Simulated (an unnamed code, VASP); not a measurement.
# Two plane-wave programs on Ti

File INCAR:

```
SYSTEM = Ti
PREC = Accurate ; ENCUT = 520
EDIFF = 1E-6 ; ISMEAR = -1
SIGMA = 0.1 ; LREAL = .FALSE.
LASPH = .TRUE. ; NELM = 80
ALGO = Normal ; ISIF = 2
LWAVE = .FALSE. ; LCHARG = .FALSE.
NBANDS = 19
```

File KPOINTS:

```
regular mesh
0
G
  11 11 11
  0 0 0
```

The input POSCAR:

```
Ti
1.0
    0.0000000000      2.5686178520      2.5686178520
    2.5686178520      0.0000000000      2.5686178520
    2.5686178520      2.5686178520      0.0000000000
Ti
2
Direct
    0.1250000000      0.1250000000      0.1250000000
    0.8750000000      0.8750000000      0.8750000000
```

Input for the unnamed code:

```yaml
crystal:
  lattice:
    - [0.0, 2.568617852, 2.568617852]
    - [2.568617852, 0.0, 2.568617852]
    - [2.568617852, 2.568617852, 0.0]
  atoms:
    - { symbol: Ti, position: [0.125, 0.125, 0.125] }
    - { symbol: Ti, position: [0.875, 0.875, 0.875] }
hamiltonian:
  xc: lda
  pseudopotentials:
    kind: paw
    paw:
      Ti: "pseudopotentials/Ti.paw"
basis:
  ecutwfc: 420
  fft_grid_basis: typed
kpoints:
  mp_grid: { grid: [11, 11, 11], shift: [0, 0, 0] }
magnetization:
  spin_polarized: false
scf:
  occupations: { method: fermi_dirac, width: 0.1 }
  lower_state_search: "off"
output:
  stress: true
  write_density: true
  write_potential: true
  elf: true
  volumetric_format: npy
```

Alike in both runs: task single point; functional LDA; k mesh 11 × 11 × 11; occupations fermi-dirac, width 0.1 eV; no spin polarisation.

|  | VASP | unnamed code |
| --- | --- | --- |
| version | VASP 6.6.1 | unnamed code |
| potentials or method | VASP PAW LDA potentials, release 64 (Ti_sv), cutoff 520 eV | plane waves (420 eV) with PAW, scalar-relativistic |
| valence electrons in the cell | 24 | 24 |

```tsv
	VASP	unnamed code	unnamed code less VASP
pressure (GPa)	6.8	5.7	-1.09
```

LDA's correlation is that of Perdew and Zunger in VASP and of Perdew and Wang (1992) in the unnamed code.

Cost of the runs:

|  | unnamed code | VASP |
| --- | --- | --- |
| wall time | 1.2 s | not given |
| run on | 2 threads | 1 core |
| processor | Arm Neoverse V1 | Intel Xeon 6975P-C (Granite Rapids) |
| launch command | not recorded | `mpirun -np 1 vasp_std > vasp.out` |

Each run was timed once on a shared host, so it is rough. A time includes anything else that the run computed. The unnamed code was a development build. These times show the scale of the cost.
